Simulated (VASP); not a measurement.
# Cr (P6_3/mmc) in VASP: relaxation of cell and atoms with LDA

Aim: the relaxation of cell and atoms of Cr with LDA.

All numbers are computed with VASP 6.6.1; they aren't measurements. Logs are shortened: lines on timing, memory, paths and dates and some standing lists are left out, and cuts for length are marked.

## Step 1: The cell of the first run

Symmetry: P6_3/mmc, No. 194, hexagonal system. Conventional cell: a = 2.191 Å, b = 2.191 Å, c = 3.778 Å, α = 90.00°, β = 90.00°, γ = 120.00°. Within 2.9 Å of Cr (site symmetry -6m2) lie 12 Cr at 2.19 to 2.27 Å.

This isn't the form of Cr at room conditions, which is bcc.

## Step 2: Relaxation of cell and atoms, LDA, collinear spin, ferromagnetic start, target pressure 190 GPa, at which the enthalpy is minimised

Contents of INCAR:

```
PREC = Accurate
ENCUT = 600
EDIFF = 1E-7
ISMEAR = -1
SIGMA = 0.1
LREAL = False
LASPH = True
NELM = 150
ALGO = Normal
ISIF = 3
LWAVE = False
LCHARG = False
ISPIN = 2
MAGMOM = 2 2
LORBIT = 11
LMAXMIX = 4
GGA = CA
IBRION = 2
NSW = 32
EDIFFG = -0.005
PSTRESS = 1900.0
```

Contents of KPOINTS:

```
regular mesh
0
Gamma
  20 20 11
```

Contents of POSCAR:

```
Cr
1.0
    2.1909868115      0.0000000000      0.0000000000
   -1.0954934058      1.8974502381      0.0000000000
    0.0000000000      0.0000000000      3.7781880575
Cr
2
Direct
    0.3333333333      0.6666666667      0.2500000000
    0.6666666667      0.3333333333      0.7500000000
```

Potentials or basis: VASP PAW LDA potentials, release 64 (Cr_pv).

Launch:

```bash
> cat potpaw_LDA.64/Cr_pv/POTCAR > POTCAR
> mpirun -np 1 vasp_std > vasp.out
```

OUTCAR:

```text
PREC = Accurate
   ENCUT = 600
   EDIFF = 1E-7
   ISMEAR = -1
   LREAL = False
   LASPH = True
   NELM = 150
   ISIF = 3
   ISPIN = 2
   LORBIT = 11
   GGA = CA
   IBRION = 2
   NSW = 32
   EDIFFG = -0.005
   PSTRESS = 1900.0

 ion  position               nearest neighbor table
   1  0.333  0.667  0.250-   2 2.27   2 2.27   2 2.27   2 2.27   2 2.27   2 2.27   2 3.16   2 3.16
                             2 3.16   2 3.16   2 3.16   2 3.16
   2  0.667  0.333  0.750-   1 2.27   1 2.27   1 2.27   1 2.27   1 2.27   1 2.27   1 3.16   1 3.16
                             1 3.16   1 3.16   1 3.16   1 3.16

  LATTYP: Found a hexagonal cell.
 ALAT       =     2.1909868115
 C/A-ratio  =     1.7244230032

  Lattice vectors:

 A1 = (   2.1909868115,   0.0000000000,   0.0000000000)
 A2 = (  -1.0954934058,   1.8974502381,   0.0000000000)
 A3 = (   0.0000000000,   0.0000000000,   3.7781880575)

Analysis of symmetry for initial positions (statically):
=====================================================================
 Subroutine PRICEL returns:
 Original cell was already a primitive cell.

 Routine SETGRP: Setting up the symmetry group for a
 hexagonal supercell.

 Subroutine GETGRP returns: Found 24 space group operations
 (whereof 12 operations were pure point group operations)
 out of a pool of 24 trial point group operations.

The static configuration has the point symmetry D_3d.
 The point group associated with its full space group is D_6h.

Analysis of symmetry for dynamics (positions and initial velocities):
=====================================================================
 Subroutine PRICEL returns:
 Original cell was already a primitive cell.

 Routine SETGRP: Setting up the symmetry group for a
 hexagonal supercell.

 Subroutine GETGRP returns: Found 24 space group operations
 (whereof 12 operations were pure point group operations)
 out of a pool of 24 trial point group operations.

The dynamic configuration has the point symmetry D_3d.
 The point group associated with its full space group is D_6h.

Analysis of structural, dynamic, and magnetic symmetry:
=====================================================================
 Subroutine PRICEL returns:
 Original cell was already a primitive cell.

 Routine SETGRP: Setting up the symmetry group for a
 hexagonal supercell.

 Subroutine GETGRP returns: Found 24 space group operations
 (whereof 12 operations were pure point group operations)
 out of a pool of 24 trial point group operations.

[... 120 lines left out ...]
     AMIX     =   0.40;   BMIX     =  1.00
     AMIX_MAG =   1.60;   BMIX_MAG =  1.00
  volume/ion in A,a.u.               =       7.85        53.00
  Fermi-wavevector in a.u.,A,eV,Ry     =   1.885590  3.563249 48.374845  3.555451
  Thomas-Fermi vector in A             =   2.928044
   LORBIT       =     11    0 simple, 1 ext, 2 COOP (PROOUT), +10 PAW based schemes
   GGA     = CA    functional components
   LHFCALC =     F    Hartree Fock is set to
   AEXX    =    0.0000 exact exchange contribution
   IVDW    =     0    specifies the selected vdW correction
   LEPSILON=     F    determine dielectric tensor
   LRPA    =     F    only Hartree local field effects (RPA)
 conjugate gradient relaxation of ions
 spin polarized calculation
  energy-cutoff  :      600.00
  volume of cell :       15.71
 maximum number of plane-waves:       549
 NGX is ok and might be reduce to    18

--------------------------------------- Ionic step        1  -------------------------------------------

 number of electron      23.9999991 magnetization       0.0019793

 number of electron      23.9999991 magnetization      -0.0000080

 Free energy of the ion-electron system (eV)
  ---------------------------------------------------
  ext. energy  EPLUGINS =         0.00000000
  ---------------------------------------------------
  free energy    TOTEN  =       -17.44127764 eV

  energy without entropy =      -17.36055214  energy(sigma->0) =      -17.40091489

------------------------ aborting loop because EDIFF is reached ----------------------------------------

  FORCE on cell =-STRESS in cart. coord.  units (eV):
  Direction    XX          YY          ZZ          XY          YZ          ZX
  --------------------------------------------------------------------------------------
  -------------------------------------------------------------------------------------
  Total       19.1735177     19.1735177     19.0883989     -0.0000000      0.0000000      0.0000000
  in kB     1955.7739216   1955.7739216   1947.0914696     -0.0000001      0.0000000      0.0000000
  external PRESSURE =      52.8797709 kB  Pullay stress =    1900.0000000 kB
[... 101 lines left out ...]
  energy  without entropy=      -17.4702602484  energy(sigma->0) =      -17.51081143

  enthalpy is  TOTEN    =         1.1839622643 eV   P V=       18.7353248736

[... ionic steps 4 to 7 ...]

--------------------------------------- Ionic step        8  -------------------------------------------

 number of electron      23.9999987 magnetization       0.0000001

 number of electron      23.9999987 magnetization      -0.0000000
[... 77 lines left out ...]
 number of electron      23.9999987 magnetization      -0.0000001

 number of electron      23.9999987 magnetization       0.0000000

 Free energy of the ion-electron system (eV)
  ---------------------------------------------------
  ext. energy  EPLUGINS =         0.00000000
  ---------------------------------------------------
  free energy    TOTEN  =       -17.54867965 eV

  energy without entropy =      -17.46731045  energy(sigma->0) =      -17.50799505

 E-fermi :  17.0287     XC(G=0): -16.3432

 val. band max:       17.0254407910   @ k =   0.1000   0.1000   0.3636
 cond. band min:      17.0304729881   @ k =   0.5000   0.0000   0.1818
 fundamental gap:      0.0050321970
 Fermi energy:        17.0287164406

 spin component 1

 k-point     1 :       0.0000    0.0000    0.0000
  band No.  band energies     occupation
      1     -26.9754      1.00000
      2     -24.2740      1.00000
      3     -24.2687      1.00000
      4     -24.2687      1.00000
      5     -24.0040      1.00000
      6     -24.0040      1.00000
[... 493 lines left out ...]
     17      20.8964      0.00000
     18      23.2961      0.00000

 [... further k-points ...]

 spin component 2

 k-point     1 :       0.0000    0.0000    0.0000
  band No.  band energies     occupation
      1     -26.9754      1.00000
      2     -24.2740      1.00000
      3     -24.2687      1.00000
      4     -24.2687      1.00000
      5     -24.0040      1.00000
      6     -24.0040      1.00000
[... 528 lines left out ...]
  energy  without entropy=      -17.4673104502  energy(sigma->0) =      -17.50799505

  enthalpy is  TOTEN    =         1.1839534865 eV   P V=       18.7326331393

 reached required accuracy - stopping structural energy minimisation

 total charge

# of ion       s       p       d       tot
------------------------------------------
    1        0.577   6.628   4.991  12.195
    2        0.577   6.628   4.991  12.195
--------------------------------------------------
tot          1.153  13.256   9.981  24.391

 magnetization (x)

# of ion       s       p       d       tot
------------------------------------------
    1        0.000  -0.000   0.000   0.000
    2        0.000  -0.000   0.000   0.000
--------------------------------------------------
tot          0.000  -0.000   0.000   0.000
```

OSZICAR:

```text
N       E                     dE             d eps       ncg     rms          rms(c)
DAV:   1     0.247415581871E+03    0.24742E+03   -0.15442E+04 19160   0.200E+03
DAV:   2    -0.982081916286E+01   -0.25724E+03   -0.25207E+03 19438   0.492E+02
[... 75 lines left out ...]
       N       E                     dE             d eps       ncg     rms          rms(c)
DAV:   1    -0.175487728327E+02    0.10846E-01   -0.24311E-03 19174   0.747E-01    0.102E-01
DAV:   2    -0.175486848091E+02    0.88024E-04   -0.32804E-04 19678   0.229E-01    0.176E-02
DAV:   3    -0.175486804980E+02    0.43111E-05   -0.14619E-05 19566   0.362E-02    0.930E-03
DAV:   4    -0.175486796877E+02    0.81029E-06   -0.24601E-06 19200   0.213E-02    0.259E-03
DAV:   5    -0.175486796528E+02    0.34902E-07   -0.53808E-07 19320   0.905E-03
  10 F= 0.11839535E+01 E0= 0.12246381E+01  d E =-.752814E-06  mag=    -0.0000
```

CONTCAR:

```text
Cr
   1.00000000000000
     2.1960607476986094   -0.0000000000510167    0.0000000000000000
    -1.0980303739436021    1.9018443957429603   -0.0000000000000000
    -0.0000000000000000    0.0000000000000000    3.7821302300026884
  Cr
     2
Direct
     0.3333333332999970    0.6666666667000030    0.2500000000000000
     0.6666666667000030    0.3333333332999970    0.7500000000000000

  0.00000000E+00  0.00000000E+00  0.00000000E+00
  0.00000000E+00  0.00000000E+00  0.00000000E+00
```

It took 19 min on 1 thread of Intel Xeon 8259CL, shared host; peak memory 0.25 GiB.

What came out:

```yaml
Free_energy: -17.5487 eV
Relaxed_volume: 7.90 Å³/atom
Relaxed_cell: a = 2.196 Å, b = 2.196 Å, c = 3.782 Å, α = 90.00°, β = 90.00°, γ = 120.00°
Space_group_after_relaxing_to_0.1_Å: P6_3/mmc (No. 194)
Energy_change_on_relaxing_the_run_minimises_the_enthalpy: -53.7 meV/atom
Ionic_steps: 10
Pressure_after_relaxing: 190.0 GPa
Band_gap_on_the_k_mesh: zero (filled and empty bands overlap)
Net_moment: 0.00 μB per cell
```

The path:
```csv
step,energy change (eV),largest force (eV/Å),pressure (GPa),volume (Å³)
1,0.0000,0.0000,195.29,15.71
2,-0.6641,0.0000,162.28,16.30
3,-0.1101,0.0000,189.91,15.80
4,-0.1079,0.0000,189.98,15.80
5,-0.1058,0.0000,190.08,15.79
6,-0.1051,0.0000,190.14,15.79
7,-0.1050,0.0000,190.11,15.79
8,-0.1048,0.0000,190.11,15.79
9,-0.1183,0.0000,189.42,15.81
10,-0.1074,0.0000,190.02,15.80
```

Final structure:
```cif
data_structure
_symmetry_space_group_name_H-M 'P 1'
_symmetry_Int_Tables_number 1
_cell_length_a 2.1961
_cell_length_b 2.1961
_cell_length_c 3.7821
_cell_angle_alpha 90.000
_cell_angle_beta 90.000
_cell_angle_gamma 120.000
_cell_volume 15.80
loop_
_atom_site_label
_atom_site_type_symbol
_atom_site_fract_x
_atom_site_fract_y
_atom_site_fract_z
_atom_site_occupancy
Cr1 Cr 0.33333 0.66667 0.25000 1
Cr2 Cr 0.66667 0.33333 0.75000 1
```

Caveat: the cell is relaxed towards a set pressure, so the run minimises the enthalpy, not the energy; the moments typed at the start vanished in this run.
